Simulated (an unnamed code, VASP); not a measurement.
## Two plane-wave programs on ZnS

POSCAR

```
ZnS
1.0
    0.0000000000      2.4968209739      2.4968209739
    2.4968209739      0.0000000000      2.4968209739
    2.4968209739      2.4968209739      0.0000000000
S Zn
1 1
Direct
    0.0000000000      0.0000000000      0.0000000000
    0.5000000000      0.5000000000      0.5000000000
```

File INCAR.step1:

```
SYSTEM = ZnS
PREC = Accurate ; ENCUT = 550
ISMEAR = 0 ; SIGMA = 0.05
LREAL = .FALSE. ; LASPH = .TRUE.
NELM = 120 ; NBANDS = 16
GGA = PE ; ALGO = Normal
EDIFF = 1E-5 ; LWAVE = .TRUE.
LCHARG = .FALSE. ; GGA_COMPAT = .FALSE.
```

File INCAR.step2:

```
SYSTEM = ZnS
PREC = Accurate ; ENCUT = 550
EDIFF = 1E-6 ; ISMEAR = 0
SIGMA = 0.05 ; LREAL = .FALSE.
LASPH = .TRUE. ; NELM = 120
ALGO = Normal ; ISIF = 2
LWAVE = .FALSE. ; LCHARG = .FALSE.
METAGGA = R2SCAN ; LMIXTAU = .TRUE.
NBANDS = 16 ; ISTART = 1
GGA_COMPAT = .FALSE.
```

The input KPOINTS:

```
Automatic mesh
0
G
  12 12 12
  0 0 0
```

Input for the unnamed code:

```yaml
crystal:
  lattice:
    - [0.0, 2.4968209739, 2.4968209739]
    - [2.4968209739, 0.0, 2.4968209739]
    - [2.4968209739, 2.4968209739, 0.0]
  atoms:
    - { symbol: S, position: [0.0, 0.0, 0.0] }
    - { symbol: Zn, position: [0.5, 0.5, 0.5] }
basis:
  ecutwfc: 500
  ecutrho_ratio: 4
kpoints:
  mp_grid: { grid: [12, 12, 12] }
hamiltonian:
  xc: r2scan
scf:
  occupations: { method: gaussian, width: 0.05 }
output:
  forces: true
  stress: true
  eigenvalues: true
```

Alike in both runs: task single point; functional r2SCAN; k mesh 12 × 12 × 12; occupations gaussian, width 0.05 eV; no spin polarisation.

|  | VASP | unnamed code |
| --- | --- | --- |
| version | VASP 6.6.1 | unnamed code |
| potentials or method | VASP PAW PBE potentials, release 64 (S, Zn) | scalar-relativistic, plane waves, PAW |
| plane-wave cutoff (eV) | 550 | 500 |
| valence electrons in the cell | 18 | 18 |

```tsv
	VASP	unnamed code	unnamed code less VASP
gap on the k mesh at the Fermi level (eV)	0.14	0.15	+0.006
least direct gap on the mesh (eV)	2.94	2.95	+0.007
pressure (GPa)	4.7	4.4	-0.32
```

VASP's potentials were made for PBE, not for r2SCAN. With one functional, cell and mesh, what is left measures potentials, basis and numerics.

How long it took:

- unnamed code: 3.8 s of wall time on 1 thread of an Intel Xeon Platinum 8488C (Sapphire Rapids), started by `dft run input.yaml --threads 1 --pin off --max-ram 2560MiB --backend cpu --events-out ev --progress --plain --runs-dir out`.

Each run was timed once on a host shared with other jobs, which can slow it. A time includes anything else that the run computed. The unnamed code was a development build. These times show the scale of the cost.
